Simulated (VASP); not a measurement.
The system is Hf.

```
CELL_PARAMETERS angstrom
3.20000 0.00000 0.00000
-1.60000 2.77128 0.00000
0.00000 0.00000 5.06240
ATOMIC_POSITIONS crystal
Hf 0.33333 0.66667 0.75000
Hf 0.66667 0.33333 0.25000
```

```yaml
Program: VASP 6.6.1
Task: relaxation of cell and atoms
Functional: PBEsol
Potentials_or_basis: VASP PAW PBE potentials, release 64 (Hf_pv)
Cutoff: 600 eV
k_mesh: 15 × 15 × 8
Occupations: gaussian, width 0.1 eV
Spin: no spin polarisation
```

At the start: pressure -4.4 GPa; volume 22.45 Å³/atom.

Problem. Where does the relaxation end?

Solution. Over 10 steps the energy falls by 13.0 meV/atom and the volume is 21.54 Å³/atom (-4.0 %); space group P6_3/mmc (No. 194, to 0.1 Å) before and after.

The path:
```
step  energy change (eV)  largest force (eV/Å)  pressure (GPa)  volume (Å³)
   1              0.0000                0.0000           -4.42        44.89
   2              0.0132                0.0000            6.26        40.99
   3             -0.0259                0.0000           -0.05        43.09
   4             -0.0259                0.0000            0.04        43.05
   5             -0.0260                0.0000           -0.01        43.09
   6             -0.0259                0.0000           -0.04        43.09
   7             -0.0260                0.0000           -0.07        43.09
   8             -0.0260                0.0000           -0.05        43.09
   9             -0.0259                0.0000            0.05        43.05
  10             -0.0260                0.0000            0.01        43.08
```

Final structure:
```
Hf
1.0
     3.15778    0.00000    0.00000
    -1.57889    2.73472    0.00000
     0.00000    0.00000    4.98836
Hf
2
Direct
  0.33333 0.66667 0.75000
  0.66667 0.33333 0.25000
```

Caveat: the PAW data sets were made with another functional, which shifts forces and pressure a little.

The PBEsol cell relaxation behind this (2 atoms in its input) took 3 min on one MPI rank of Intel Xeon 6975P-C (Granite Rapids). The command was `mpirun -np 1 vasp_std > vasp.out`. The host was shared with other jobs, which can slow a run.
